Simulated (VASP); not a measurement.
Crystal: ZnSiN2.

```
Zn Si N
1.0
     5.23921    0.00000    0.00000
     0.00000    6.25248    0.00000
     0.00000    0.00000    5.02544
Zn Si N
4 4 8
Direct
  0.91648 0.87558 0.99458
  0.08352 0.12442 0.49458
  0.58352 0.37558 0.49458
  0.41648 0.62442 0.99458
  0.57267 0.87492 0.49394
  0.42733 0.12508 0.99394
  0.92733 0.37492 0.99394
  0.07267 0.62508 0.49394
  0.55572 0.90150 0.14834
  0.44428 0.09850 0.64834
  0.94428 0.40150 0.64834
  0.05572 0.59850 0.14834
  0.60803 0.34783 0.08914
  0.39197 0.65217 0.58914
  0.89197 0.84783 0.58914
  0.10803 0.15217 0.08914
```

- Program: VASP 6.6.1
- Task: relaxation of cell and atoms
- Functional: PBE
- Potentials or basis: VASP PAW PBE potentials, release 64 (Zn, Si, N)
- Cutoff: 600 eV
- k mesh: 6 × 6 × 6
- Occupations: gaussian, width 0.03 eV
- Spin: no spin polarisation

At the start: pressure 5.6 GPa; volume 10.29 Å³/atom.

Task: Where does the relaxation end?

Result: Over 10 steps the energy falls by 4.6 meV/atom and the volume is 10.56 Å³/atom (+2.6 %); space group Pna2_1 (No. 33, to 0.1 Å) before and after.

The path:
| step | energy change (eV) | largest force (eV/Å) | pressure (GPa) | volume (Å³) |
| --- | --- | --- | --- | --- |
| 1 | 0.0000 | 0.0930 | 5.56 | 164.62 |
| 2 | 0.0053 | 0.2582 | -5.14 | 173.28 |
| 3 | -0.0711 | 0.0922 | 0.05 | 168.79 |
| 4 | -0.0727 | 0.0323 | -0.09 | 168.95 |
| 5 | -0.0728 | 0.0340 | -0.02 | 168.97 |
| 6 | -0.0727 | 0.0476 | -0.04 | 169.02 |
| 7 | -0.0728 | 0.0359 | -0.01 | 168.98 |
| 8 | -0.0728 | 0.0417 | -0.01 | 169.00 |
| 9 | -0.0730 | 0.0156 | -0.01 | 168.99 |
| 10 | -0.0730 | 0.0076 | 0.01 | 168.98 |

Final structure:
```
CELL_PARAMETERS angstrom
5.28139 0.00000 0.00000
0.00000 6.30927 0.00000
0.00000 0.00000 5.07122
ATOMIC_POSITIONS crystal
Zn 0.91624 0.87542 0.99446
Zn 0.08376 0.12458 0.49446
Zn 0.58376 0.37542 0.49446
Zn 0.41624 0.62458 0.99446
Si 0.57231 0.87489 0.49395
Si 0.42769 0.12511 0.99395
Si 0.92769 0.37489 0.99395
Si 0.07231 0.62511 0.49395
N 0.55515 0.90169 0.14876
N 0.44485 0.09831 0.64876
N 0.94485 0.40169 0.64876
N 0.05515 0.59831 0.14876
N 0.60836 0.34761 0.08883
N 0.39164 0.65239 0.58883
N 0.89164 0.84761 0.58883
N 0.10836 0.15239 0.08883
```

Time and hardware: the PBE cell relaxation behind this (16 atoms in its input) took 70 min of wall time on one NVIDIA H100 GPU, with one MPI rank of AMD EPYC 7R13 (Zen 3). Launch command: `mpirun -np 1 vasp_std > vasp.out`. The host and GPU were shared, so the time is rough.
